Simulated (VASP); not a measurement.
# Al3Co2Ru (P4/mmm) in VASP: a series of runs

Runs on Al3Co2Ru. Level: PBE. Tasks: single point, relaxation of cell and atoms.

All numbers are computed with VASP 6.6.1; they aren't measurements. Logs are shortened: lines on timing, memory, paths and dates and some standing lists are left out, and cuts for length are marked.

## Step 1: The cell of the first run

It takes space group P4/mmm (No. 123, tetragonal). Conventional cell: a = 2.914 Å, b = 2.914 Å, c = 8.706 Å, α = 90.00°, β = 90.00°, γ = 90.00°. Within 3.3 Å of Al (site symmetry 4/mmm) lie 8 Co at 2.49 Å and 6 Al at 2.84 to 2.91 Å. Within 3.3 Å of Al (site symmetry 4mm) lie 4 Co at 2.51 Å and 4 Ru at 2.56 Å and 6 Al at 2.84 to 3.03 Å. Within 3.3 Å of Co (site symmetry 4mm) lie 8 Al at 2.49 to 2.51 Å and 5 Co at 2.79 to 2.91 Å and 1 Ru at 2.96 Å. Ru (site symmetry 4/mmm) has 8 Al at 2.56 Å and 4 Ru at 2.91 Å and 2 Co at 2.96 Å within 3.4 Å.

## Step 2: Single point, PBE

Input file INCAR:

```
  ALGO = Normal
  EDIFF = 1E-6
  ENCUT = 600
  GGA = PE
  GGA_COMPAT = F
  ISIF = 2
  ISMEAR = 0
  LASPH = T
  LCHARG = F
  LREAL = F
  LWAVE = F
  NBANDS = 30
  NELM = 120
  PREC = Accurate
  SIGMA = 0.1
```

Input file KPOINTS:

```
k-points
0
Gamma
  12 12 6
```

Input file POSCAR:

```
Al3Co2Ru
1.0
    2.9139112915      0.0000000000      0.0000000000
    0.0000000000      2.9139112915      0.0000000000
    0.0000000000      0.0000000000      8.7060074932
Al Co Ru
3 2 1
Direct
    0.0000000000      0.0000000000      0.0000000000
    0.0000000000      0.0000000000      0.3259573548
    0.0000000000      0.0000000000      0.6740426452
    0.5000000000      0.5000000000      0.1603314713
    0.5000000000      0.5000000000      0.8396685287
    0.5000000000      0.5000000000      0.5000000000
```

Potentials or basis: VASP PAW PBE potentials, release 64 (Al, Co, Ru_pv).

On the command line:

```sh
> cat potpaw_PBE.64/Al/POTCAR potpaw_PBE.64/Co/POTCAR potpaw_PBE.64/Ru_pv/POTCAR > POTCAR
> mpirun -np 1 vasp_std > vasp.out
```

OUTCAR:

```text
EDIFF = 1E-6
   ENCUT = 600
   GGA = PE
   ISIF = 2
   ISMEAR = 0
   LASPH = T
   LREAL = F
   NELM = 120
   PREC = Accurate

 ion  position               nearest neighbor table
   1  0.000  0.000  0.000-   4 2.49   5 2.49   4 2.49   5 2.49   4 2.49   5 2.49   4 2.49   5 2.49
                             2 2.84   3 2.84
   2  0.000  0.000  0.326-   4 2.51   4 2.51   4 2.51   4 2.51   6 2.56   6 2.56   6 2.56   6 2.56
                             1 2.84   3 3.03
   3  0.000  0.000  0.674-   5 2.51   5 2.51   5 2.51   5 2.51   6 2.56   6 2.56   6 2.56   6 2.56
                             1 2.84   2 3.03
   4  0.500  0.500  0.160-   1 2.49   1 2.49   1 2.49   1 2.49   2 2.51   2 2.51   2 2.51   2 2.51
                             5 2.79   6 2.96
   5  0.500  0.500  0.840-   1 2.49   1 2.49   1 2.49   1 2.49   3 2.51   3 2.51   3 2.51   3 2.51
                             4 2.79   6 2.96
   6  0.500  0.500  0.500-   2 2.56   3 2.56   2 2.56   3 2.56   2 2.56   3 2.56   2 2.56   3 2.56
                             4 2.96   5 2.96

  LATTYP: Found a simple tetragonal cell.
 ALAT       =     2.9139112915
 C/A-ratio  =     2.9877393724

  Lattice vectors:

 A1 = (   2.9139112915,   0.0000000000,   0.0000000000)
 A2 = (   0.0000000000,   2.9139112915,   0.0000000000)
 A3 = (   0.0000000000,   0.0000000000,   8.7060074932)

Analysis of symmetry for initial positions (statically):
=====================================================================
 Subroutine PRICEL returns:
 Original cell was already a primitive cell.

 Routine SETGRP: Setting up the symmetry group for a
 simple tetragonal supercell.

 Subroutine GETGRP returns: Found 16 space group operations
 (whereof 16 operations were pure point group operations)
 out of a pool of 16 trial point group operations.

The static configuration has the point symmetry D_4h.

Analysis of symmetry for dynamics (positions and initial velocities):
=====================================================================
 Subroutine PRICEL returns:
 Original cell was already a primitive cell.

 Routine SETGRP: Setting up the symmetry group for a
 simple tetragonal supercell.

 Subroutine GETGRP returns: Found 16 space group operations
 (whereof 16 operations were pure point group operations)
 out of a pool of 16 trial point group operations.

The dynamic configuration has the point symmetry D_4h.

 Subroutine INISYM returns: Found 16 space group operations
 (whereof 16 operations are pure point group operations),
 and found     1 'primitive' translations

----------------------------------------------------------------------------------------

                                     Primitive cell
[... 101 lines left out ...]
   EDIFFG = 0.1E-04   stopping-criterion for IOM
   NSW    =      0    number of steps for IOM
   IBRION =     -1    ionic relax: 0-MD 1-quasi-New 2-CG
   NFREE  =      0    steps in history (QN), initial steepest desc. (CG)
   ISIF   =      2    stress and relaxation
   ISYM   =      2    0-nonsym 1-usesym 2-fastsym
   POTIM  = 0.5000    time-step for ionic-motion
   TEBEG  =    0.0;   TEEND  =   0.0 temperature during run
   PSTRESS=    0.0 pullay stress
   NELECT =      41.0000    total number of electrons
   NUPDOWN=      -1.0000    fix difference up-down
   EMIN   =  10.00;   EMAX   =-10.00  energy-range for DOS
   EFERMI =   0.00;   METHOD = LEGACY
   ISMEAR =     0;   SIGMA  =   0.10  broadening in eV -4-tet -1-fermi 0-gaus
   EFERMI_NEDOS =   21; number of points for ismear=-14 and -15
   IALGO  =     38    algorithm
   IMIX   =      4    mixing-type and parameters
     AMIX     =   0.40;   BMIX     =  1.00
     AMIX_MAG =   1.60;   BMIX_MAG =  1.00
  volume/ion in A,a.u.               =      12.32        83.14
  Fermi-wavevector in a.u.,A,eV,Ry     =   1.345072  2.541818 24.615917  1.809219
  Thomas-Fermi vector in A             =   2.473015
   LORBIT       =      0    0 simple, 1 ext, 2 COOP (PROOUT), +10 PAW based schemes
   GGA     = PE    functional components
   LHFCALC =     F    Hartree Fock is set to
   AEXX    =    0.0000 exact exchange contribution
   IVDW    =     0    specifies the selected vdW correction
   LEPSILON=     F    determine dielectric tensor
   LRPA    =     F    only Hartree local field effects (RPA)
 non-spin polarized calculation
 Gauss-broadening in eV      SIGMA  =   0.10
  energy-cutoff  :      600.00
  volume of cell :       73.92
 maximum number of plane-waves:      2504
 NGX is ok and might be reduce to    24

 number of electron      41.0000016 magnetization

 Free energy of the ion-electron system (eV)
  ---------------------------------------------------
  ext. energy  EPLUGINS =         0.00000000
  ---------------------------------------------------
  free energy    TOTEN  =       -38.20976786 eV

  energy without entropy =      -38.19725085  energy(sigma->0) =      -38.20350936

 E-fermi :  10.3890     XC(G=0): -12.3137

 val. band max:       10.3775031941   @ k =   0.4167   0.2500   0.0000
 cond. band min:      10.4004718266   @ k =   0.5000   0.3333   0.3333
 fundamental gap:      0.0229686324
 Fermi energy:        10.3890229842

 k-point     1 :       0.0000    0.0000    0.0000
  band No.  band energies     occupation
      1     -31.4968      2.00000
      2     -31.3641      2.00000
      3     -31.3641      2.00000
      4      -0.0686      2.00000
      5       1.9164      2.00000
      6       2.1131      2.00000
[... 781 lines left out ...]
     29      15.9418      0.00000
     30      16.2086      0.00000

 [... further k-points ...]
[... 5 lines left out ...]
  --------------------------------------------------------------------------------------
  -------------------------------------------------------------------------------------
  Total       -0.0038973     -0.0038973     -0.0242218      0.0000000      0.0000000      0.0000000
  in kB       -0.0844706     -0.0844706     -0.5249824      0.0000000      0.0000000      0.0000000
  external PRESSURE =      -0.2313078 kB  Pullay stress =       0.0000000 kB

 VOLUME and BASIS-vectors are now :
 -----------------------------------------------------------------------------
  energy-cutoff  :      600.00
  volume of cell :       73.92
      direct lattice vectors                 reciprocal lattice vectors
     2.913911291  0.000000000  0.000000000     0.343181346  0.000000000  0.000000000
     0.000000000  2.913911291  0.000000000     0.000000000  0.343181346  0.000000000
     0.000000000  0.000000000  8.706007493     0.000000000  0.000000000  0.114863214

 POSITION                                       TOTAL-FORCE (eV/Angst)
 -----------------------------------------------------------------------------------
      0.00000      0.00000      0.00000         0.000000      0.000000      0.000000
      0.00000      0.00000      2.83779         0.000000      0.000000     -0.007589
      0.00000      0.00000      5.86822         0.000000      0.000000      0.007589
      1.45696      1.45696      1.39585         0.000000     -0.000000     -0.001518
      1.45696      1.45696      7.31016        -0.000000     -0.000000      0.001518
      1.45696      1.45696      4.35300         0.000000      0.000000      0.000000
 -----------------------------------------------------------------------------------
    total drift:                                0.000000     -0.000000      0.000000

  FREE ENERGIE OF THE ION-ELECTRON SYSTEM (eV)
  ---------------------------------------------------
  free  energy   TOTEN  =       -38.2097678629 eV

  energy  without entropy=      -38.1972508483  energy(sigma->0) =      -38.20350936
```

OSZICAR:

```text
N       E                     dE             d eps       ncg     rms          rms(c)
DAV:   1     0.330013549166E+03    0.33001E+03   -0.20567E+04  6912   0.160E+03
DAV:   2    -0.208212315576E+02   -0.35083E+03   -0.33521E+03  6756   0.382E+02
DAV:   3    -0.420314494112E+02   -0.21210E+02   -0.20033E+02  7996   0.104E+02
DAV:   4    -0.426770476934E+02   -0.64560E+00   -0.64275E+00  7930   0.178E+01
DAV:   5    -0.427013525634E+02   -0.24305E-01   -0.24301E-01  9546   0.339E+00    0.237E+01
DAV:   6    -0.647831558463E+02   -0.22082E+02   -0.14122E+02  8574   0.154E+02    0.467E+01
DAV:   7    -0.398036328558E+02    0.24980E+02   -0.69498E+01  8642   0.913E+01    0.999E+00
DAV:   8    -0.383532387725E+02    0.14504E+01   -0.12297E+01  9082   0.330E+01    0.500E+00
DAV:   9    -0.382563244320E+02    0.96914E-01   -0.53073E-01  8318   0.597E+00    0.279E+00
DAV:  10    -0.382185148565E+02    0.37810E-01   -0.20098E-01  9284   0.594E+00    0.141E+00
DAV:  11    -0.382110317714E+02    0.74831E-02   -0.26289E-02  9476   0.191E+00    0.583E-01
DAV:  12    -0.382103822031E+02    0.64957E-03   -0.51180E-03 10548   0.846E-01    0.403E-01
DAV:  13    -0.382098709239E+02    0.51128E-03   -0.10316E-03  9970   0.325E-01    0.153E-01
DAV:  14    -0.382097727784E+02    0.98145E-04   -0.22226E-04 10482   0.144E-01    0.225E-02
DAV:  15    -0.382097719545E+02    0.82396E-06   -0.13047E-05  7438   0.230E-02    0.271E-02
DAV:  16    -0.382097684772E+02    0.34772E-05   -0.50687E-06  7094   0.257E-02    0.104E-02
DAV:  17    -0.382097678629E+02    0.61433E-06   -0.57918E-07  4236   0.737E-03
   1 F= -.38209768E+02 E0= -.38203509E+02  d E =-.125170E-01
```

Run time: 6.8 min. Hardware: 1 thread of Oxide Virtual Turin-like, shared host; peak memory 0.38 GiB.

Results:

```
Free energy            : -38.2098 eV
Pressure               : 0.0 GPa
Largest force          : 0.008 eV/Å
Band gap on the k mesh : zero (an odd number of electrons rules out a gap without spin polarisation)
```

Forces in eV/Å, atoms in the order of the input:
```
Al   0.000  0.000  0.000
Al   0.000  0.000 -0.008
Al   0.000  0.000  0.008
Co   0.000  0.000 -0.002
Co   0.000  0.000  0.002
Ru   0.000  0.000  0.000
```

Caveat: the run has no spin polarisation. Spin polarisation is off, so any magnetic state and its effect on volume and gap are missing.

[end of part 1 of 2]

The gap in the log of VASP goes by the Fermi energy; the results here count the filled bands.